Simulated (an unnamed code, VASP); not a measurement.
**GaAs: VASP beside the unnamed code**

The input INCAR:

```
SYSTEM = GaAs
PREC     = Accurate       ! precision mode
ENCUT    = 520            ! plane-wave cutoff, eV
EDIFF    = 1E-6           ! SCF threshold, eV
ISMEAR   = 0              ! smearing method
SIGMA    = 0.01           ! smearing width, eV
LREAL    = .False.        ! projectors in reciprocal space
LASPH    = .True.         ! aspherical terms in the spheres
NELM     = 100            ! most SCF steps
ALGO     = Normal         ! electronic algorithm
ISIF     = 2              ! what is computed and relaxed
LWAVE    = .False.        ! write WAVECAR
LCHARG   = .False.        ! write CHGCAR
IBRION   = 2              ! ionic algorithm
NSW      = 80             ! ionic steps
EDIFFG   = -5E-4          ! ionic threshold
```

Contents of KPOINTS:

```
regular mesh
0
Gamma
  10 10 10
  0 0 0
```

Contents of POSCAR:

```
GaAs
1.0
    0.1073824567      2.8876543239      2.8876543239
    2.8876543239      0.1073824567      2.8876543239
    2.8876543239      2.8876543239      0.1073824567
Ga As
1 1
Direct
    0.0000000000      0.0000000000      0.0000000000
    0.2500000000      0.2500000000      0.2500000000
```

Input for the unnamed code:

```yaml
crystal:
  lattice:
    - [0.1073824567, 2.8876543239, 2.8876543239]
    - [2.8876543239, 0.1073824567, 2.8876543239]
    - [2.8876543239, 2.8876543239, 0.1073824567]
  atoms:
    - { symbol: Ga, position: [0.0, 0.0, 0.0] }
    - { symbol: As, position: [0.25, 0.25, 0.25] }
scf:
  occupations: { method: fixed }
output:
  forces: true
  stress: true
  eigenvalues: true
hamiltonian:
  xc: lda
relax:
  f_tol: 0.0005
  max_steps: 60
kpoints:
  mp_grid: { grid: [10, 10, 10] }
```

Alike in both runs: task relaxation of the atoms; functional LDA; k mesh 10 × 10 × 10; no spin polarisation.

```csv
,VASP,unnamed code
version,VASP 6.6.1,unnamed code
potentials or method,"VASP PAW LDA potentials, release 64 (Ga_d, As)","scalar-relativistic, plane waves, PAW"
plane-wave cutoff (eV),520,420
occupations,"gaussian, width 0.01 eV",fixed
valence electrons in the cell,18,28
```

The unnamed code gave:

| Property | Result |
| --- | --- |
| gap on the k mesh at the Fermi level, each at its own relaxed structure (eV) | 0.03 |

**Question.** What did VASP give for the same quantities?

**Answer.** gap on the k mesh at the Fermi level, each at its own relaxed structure (eV): 0.06.

LDA's correlation is that of Perdew and Zunger in VASP and of Perdew and Wang (1992) in the unnamed code. VASP's potentials hold 18 valence electrons a cell and the unnamed code's 28, so a difference there can come from the potentials and not from the codes. The unnamed code's warnings: stress scf threshold loose.

Run times:

|  | VASP | unnamed code |
| --- | --- | --- |
| wall time | not given | 11 s |
| run on | 1 core | 8 threads |
| processor | Intel Xeon Platinum 8259CL (Skylake/Cascade Lake) | Arm Neoverse N1 |
| launch command | `mpirun -np 1 vasp_std > vasp.out` | `dft run input.yaml --threads 8 --pin off --max-ram 12288MiB --backend cpu --events-out ev --progress --plain --runs-dir out` |

Each time is that of a single run on a shared host, so it is rough. The unnamed code's time covers its whole relaxation, of 5 steps. The unnamed code was a development build.
